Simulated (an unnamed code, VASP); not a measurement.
# AlP: VASP beside the unnamed code

The input INCAR:

```
PREC = Accurate ; ENCUT = 500
EDIFF = 1E-6 ; ISMEAR = 0
SIGMA = 0.05 ; LREAL = F
LASPH = T ; NELM = 120
ALGO = Normal ; ISIF = 2
LWAVE = F ; LCHARG = F
NBANDS = 11 ; GGA_COMPAT = F
```

KPOINTS

```
Automatic mesh
0
Gamma
  10 10 10
```

Contents of POSCAR:

```
AlP
1.0
    0.0000000000      2.6035946335      2.6035946335
    2.6035946335      0.0000000000      2.6035946335
    2.6035946335      2.6035946335      0.0000000000
Al P
1 1
Direct
    0.0000000000      0.0000000000      0.0000000000
    0.7500000000      0.7500000000      0.7500000000
```

Input for the unnamed code:

```yaml
crystal:
  lattice:
    - [0.0, 2.6035946335, 2.6035946335]
    - [2.6035946335, 0.0, 2.6035946335]
    - [2.6035946335, 2.6035946335, 0.0]
  atoms:
    - { symbol: Al, position: [0.0, 0.0, 0.0] }
    - { symbol: P, position: [0.75, 0.75, 0.75] }
basis:
  ecutwfc: 420
kpoints:
  mp_grid: { grid: [10, 10, 10] }
hamiltonian:
  xc: lda
  pseudopotentials: { kind: paw, paw: { folder: soft_1 } }
scf:
  occupations: { method: gaussian, width: 0.05 }
output:
  forces: true
  stress: true
  eigenvalues: true
```

Alike in both runs: task single point; functional LDA; k mesh 10 × 10 × 10; occupations gaussian, width 0.05 eV; no spin polarisation.

|  | VASP | unnamed code |
| --- | --- | --- |
| version | VASP 6.6.1 | unnamed code |
| potentials or method | VASP PAW LDA potentials, release 64 (Al, P), cutoff 500 eV | scalar-relativistic, plane waves, PAW |
| valence electrons in the cell | 8 | 8 |

```tsv
	VASP	unnamed code	unnamed code less VASP
gap on the k mesh at the Fermi level (eV)	1.13	1.14	+0.007
least direct gap on the mesh (eV)	3.56	3.56	+0.001
pressure (GPa)	15.0	14.9	-0.12
```

The unnamed code warns that its potentials were made for another functional, while VASP's fit it. LDA's correlation is that of Perdew and Zunger in VASP and of Perdew and Wang (1992) in the unnamed code.

Run times:

|  | VASP | unnamed code |
| --- | --- | --- |
| wall time | not given | 1.6 s |
| run on | 1 core | 1 thread |
| processor | Intel Xeon 6975P-C (Granite Rapids) | Arm Neoverse V2 |
| launch command | `mpirun -np 1 vasp_std > vasp.out` | `dft run input.yaml --threads 1 --pin off --max-ram 2048MiB --backend cpu --events-out ev --progress --plain --runs-dir out` |

Each run was timed once on a shared host, so it is rough. A run may also have computed things that aren't shown. The unnamed code was a development build.
